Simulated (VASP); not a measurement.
A run of VASP 6.6.1 is set up as follows.

File INCAR:

```
SYSTEM = F
PREC = Accurate ; ENCUT = 910
EDIFF = 1E-6 ; ISMEAR = -1
SIGMA = 0.01 ; LREAL = .FALSE.
LASPH = .TRUE. ; NELM = 120
ALGO = Normal ; ISIF = 2
LWAVE = .FALSE. ; LCHARG = .TRUE.
GGA = PS ; LELF = .TRUE.
LVHAR = .TRUE. ; NBANDS = 14
GGA_COMPAT = .FALSE. ; NELMDL = -8
```

KPOINTS

```
Automatic mesh
0
G
  1 1 1
  0 0 0
```

File POSCAR:

```
F
1.0
   12.0000000000      0.0000000000      0.0000000000
    0.0000000000     12.3000000000      0.0000000000
    0.0000000000      0.0000000000     12.6000000000
F
2
Direct
    0.5000000000      0.5000000000      0.4445165478
    0.5000000000      0.5000000000      0.5554834522
```

Potentials or basis: VASP PAW PBE potentials, release 64 (F_h).

Run with:

```bash
$ cat potpaw_PBE.64/F_h/POTCAR > POTCAR
$ mpirun -np 1 vasp_gam > vasp.out
```

Q: Estimate the largest force.

A: 0.030 eV/Å.

Q: What does it give for the gap between the frontier levels?

A: 3.73 eV.

Forces in eV/Å, atoms in the order of the input:
```
F    0.000  0.000 -0.030
F    0.000  0.000  0.030
```

Caveat: the PAW data sets were made with another functional, which shifts forces and pressure a little.

Timing: the PBEsol single point behind this (2 atoms in its input) took 3.3 min on one MPI rank of Intel Xeon 6975P-C (Granite Rapids). The host was shared, so the time is rough.
